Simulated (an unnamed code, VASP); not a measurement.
## BiO5: VASP beside the unnamed code

```
Bi O
1.0
     0.00000    4.02056    5.12940
     2.15601    0.00000    5.12940
     2.15601    4.02056    0.00000
Bi O
1 5
Direct
  0.50000 0.50000 0.50000
  0.35818 0.19727 0.80273
  0.19727 0.35818 0.64182
  0.64182 0.80273 0.19727
  0.80273 0.64182 0.35818
  0.00000 0.00000 0.00000
```

Alike in both runs: task single point; functional PBE; k mesh 6 × 6 × 6; occupations gaussian, width 0.1 eV; no spin polarisation.

|  | VASP | unnamed code |
| --- | --- | --- |
| version | VASP 6.6.1 | unnamed code |
| potentials or method | VASP PAW PBE potentials, release 64 (Bi_d, O_h) | scalar-relativistic, plane waves, PAW |
| plane-wave cutoff (eV) | 1340 | 420 |
| valence electrons in the cell | 45 | 45 |

VASP gave:

| Item | Value |
| --- | --- |
| gap on the k mesh at the Fermi level (eV) | none |
| pressure (GPa) | 5.8 |
| traceless stress, the component that is largest in VASP (GPa) | 8.62 |
| rms of the force components (eV/Å) | 0.133 |

Problem. What did the unnamed code give for the same quantities?

Solution. gap on the k mesh at the Fermi level (eV): none; pressure (GPa): 5.9; traceless stress, the component that is largest in VASP (GPa): 8.66; rms of the force components (eV/Å): 0.139.

Atom by atom the forces differ by 0.012 eV/Å (rms over components). A gap of «none» marks a metal or a gap that the smearing closes.

Neither program's run includes spin-orbit coupling.

Time and hardware:

- unnamed code: 7.8 s of wall time on 1 thread of an AMD EPYC 7R43 (Zen 3), started by `dft run input.yaml --threads 1 --pin off --max-ram 2560MiB --backend cpu --events-out ev --progress --plain --runs-dir out`.

Each time is that of a single run on a host shared with other jobs, which can slow it. A time includes anything else that the run computed. The unnamed code was a development build. These times show the scale of the cost.
